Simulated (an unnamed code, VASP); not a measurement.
## Ca8CO: VASP beside the unnamed code

File INCAR:

```
SYSTEM = Ca8CO
PREC     = Accurate       ! precision mode
ENCUT    = 520            ! plane-wave cutoff, eV
EDIFF    = 1E-7           ! SCF threshold, eV
ISMEAR   = 0              ! smearing method
SIGMA    = 0.1            ! smearing width, eV
LREAL    = .False.        ! projectors in reciprocal space
LASPH    = .True.         ! aspherical terms in the spheres
NELM     = 100            ! most SCF steps
ALGO     = Normal         ! electronic algorithm
ISIF     = 2              ! what is computed and relaxed
LWAVE    = .False.        ! write WAVECAR
LCHARG   = .True.         ! write CHGCAR
LDIPOL   = .True.       
IDIPOL   = 3            
DIPOL    = 0.5 0.5 0.301
GGA      = PE             ! functional
LELF     = .True.         ! ELF
LVHAR    = .True.       
LVACPOTAV= .True.       
NBANDS   = 56             ! bands
```

The input KPOINTS:

```
regular mesh
0
Gamma
  6 6 1
  0 0 0
```

POSCAR

```
Ca8CO
1.0
    7.8132359319      0.0000000000      0.0000000000
   -3.9066179659      6.7664608028      0.0000000000
    0.0000000000      0.0000000000     21.1477493937
Ca C O
8 1 1
Direct
    0.3333333333      0.1666666667      0.1891454228
    0.3333333333      0.6666666667      0.1891454228
    0.8333333333      0.1666666667      0.1891454228
    0.8333333333      0.6666666667      0.1891454228
    0.1666666667      0.3333333333      0.3308980669
    0.1666666667      0.8333333333      0.3308980669
    0.6666666667      0.3333333333      0.3308980669
    0.6666666667      0.8333333333      0.3308980669
    0.5000000000      0.0000000000      0.4372923672
    0.5000000000      0.0000000000      0.4916716763
```

Input for the unnamed code:

```yaml
crystal:
  lattice:
    - [7.8132359319, 0.0, 0.0]
    - [-3.9066179659, 6.7664608028, 0.0]
    - [0.0, 0.0, 21.1477493937]
  atoms:
    - { symbol: Ca, position: [0.3333333333, 0.1666666667, 0.1891454228] }
    - { symbol: Ca, position: [0.3333333333, 0.6666666667, 0.1891454228] }
    - { symbol: Ca, position: [0.8333333333, 0.1666666667, 0.1891454228] }
    - { symbol: Ca, position: [0.8333333333, 0.6666666667, 0.1891454228] }
    - { symbol: Ca, position: [0.1666666667, 0.3333333333, 0.3308980669] }
    - { symbol: Ca, position: [0.1666666667, 0.8333333333, 0.3308980669] }
    - { symbol: Ca, position: [0.6666666667, 0.3333333333, 0.3308980669] }
    - { symbol: Ca, position: [0.6666666667, 0.8333333333, 0.3308980669] }
    - { symbol: C, position: [0.5, 0.0, 0.4372923672] }
    - { symbol: O, position: [0.5, 0.0, 0.4916716763] }
basis:
  ecutwfc: 420
kpoints:
  mp_grid: { grid: [6, 6, 1] }
hamiltonian:
  xc: pbe
scf:
  occupations: { method: gaussian, width: 0.1 }
output:
  forces: true
  eigenvalues: true
efield:
  axis: 3
  dipole_correction: true
  ramp_width: 0.04
```

Alike in both runs: task single point; functional PBE; k mesh 6 × 6 × 1; occupations gaussian, width 0.1 eV; no spin polarisation.

|  | VASP | unnamed code |
| --- | --- | --- |
| version | VASP 6.6.1 | unnamed code |
| potentials or method | VASP PAW PBE potentials, release 64 (Ca_sv, C, O) | scalar-relativistic, plane waves, PAW |
| plane-wave cutoff (eV) | 520 | 420 |
| valence electrons in the cell | 90 | 90 |

The unnamed code gave:

| Property | Result |
| --- | --- |
| gap on the k mesh at the Fermi level (eV) | none |
| rms of the force components (eV/Å) | 0.356 |
| work function, face that differs most (eV) | 3.28 |

Estimate VASP's values.

gap on the k mesh at the Fermi level (eV): none; rms of the force components (eV/Å): 0.572; work function, face that differs most (eV): 3.30.

Atom by atom the forces differ by 0.224 eV/Å (rms over components). A gap of «none» marks a metal or a gap that the smearing closes. The functional is the same, so the differences come from potentials, cutoffs and numerics.

Noted on VASP's run: the standard files for N, O and F lose accuracy on very short bonds.

Run times:

- unnamed code: 6.1 s of wall time on 4 threads of an AMD EPYC 9B14 (Zen 4), started by `dft run input.yaml --threads 4 --pin off --max-ram 12288MiB --backend cpu --events-out ev --progress --plain --runs-dir out`.

Each time is that of a single run on a host shared with other jobs, which can slow it. A time includes anything else that the run computed. The unnamed code was a development build.
